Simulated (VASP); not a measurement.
ZnF2:

```
CELL_PARAMETERS angstrom
4.71720 0.00000 0.00000
0.00000 4.71720 0.00000
0.00000 0.00000 3.12860
ATOMIC_POSITIONS crystal
Zn 0.98358 0.03156 0.03476
Zn 0.48358 0.53156 0.53476
F 0.31204 0.28805 0.98262
F 0.20438 0.78805 0.48262
F 0.70438 0.68038 0.98262
F 0.81204 0.18038 0.48262
```

* Program: VASP 6.6.1
* Task: relaxation of cell and atoms
* Functional: PBEsol
* Potentials or basis: VASP PAW PBE potentials, release 64 (Zn, F)
* Cutoff: 600 eV
* k mesh: 6 × 6 × 8
* Occupations: gaussian, width 0.05 eV
* Spin: no spin polarisation

At the start: pressure 7.0 GPa; volume 11.60 Å³/atom.

Problem. How do energy, volume and symmetry change on relaxing?

Solution. Over 18 steps the energy falls by 115.9 meV/atom and the volume is 11.65 Å³/atom (+0.4 %); space group P1 (No. 1, to 0.1 Å) before, P4_2/mnm (No. 136, to 0.1 Å).

Step by step:
```tsv
step	energy change (eV)	largest force (eV/Å)	pressure (GPa)	volume (Å³)
1	0.0000	3.0825	7.03	69.62
2	-0.4843	0.5200	-6.38	74.84
3	-0.5247	0.7371	-4.04	73.22
4	-0.6300	0.5142	-0.84	70.56
5	-0.6489	0.2900	1.79	68.92
6	-0.6710	0.1961	0.70	69.45
7	-0.6730	0.2331	0.31	69.67
8	-0.6827	0.1594	-0.31	70.02
9	-0.6864	0.1293	-1.00	70.45
10	-0.6918	0.1016	0.22	69.76
11	-0.6918	0.1012	0.29	69.70
12	-0.6941	0.0436	0.15	69.79
13	-0.6945	0.0643	0.05	69.86
14	-0.6951	0.0243	-0.10	69.95
15	-0.6952	0.0195	-0.13	69.96
16	-0.6953	0.0123	0.08	69.83
17	-0.6953	0.0132	0.05	69.85
18	-0.6953	0.0062	-0.01	69.89
```

Final structure:
```xyz
6
Lattice="4.7214 0.0006 -0.0003 0.0001 4.7177 0.0008 -0.0002 0.0004 3.1377" Properties=species:S:1:pos:R:3 pbc="T T T"
Zn    4.7211    0.0018    3.1369
Zn    2.3605    2.3599    1.5695
F     1.4344    1.4331    0.0003
F     0.9265    3.7921    1.5695
F     3.2881    3.2843    0.0005
F     3.7940    0.9260    1.5685
```

Caveat: the PAW data sets were made with another functional, which shifts forces and pressure a little.

The PBEsol cell relaxation behind this (6 atoms in its input) took 28 min of wall time on one MPI rank of Intel Xeon 6975P-C (Granite Rapids). Launch command: `mpirun -np 1 vasp_std > vasp.out`. The host was shared with other jobs, which can slow a run.
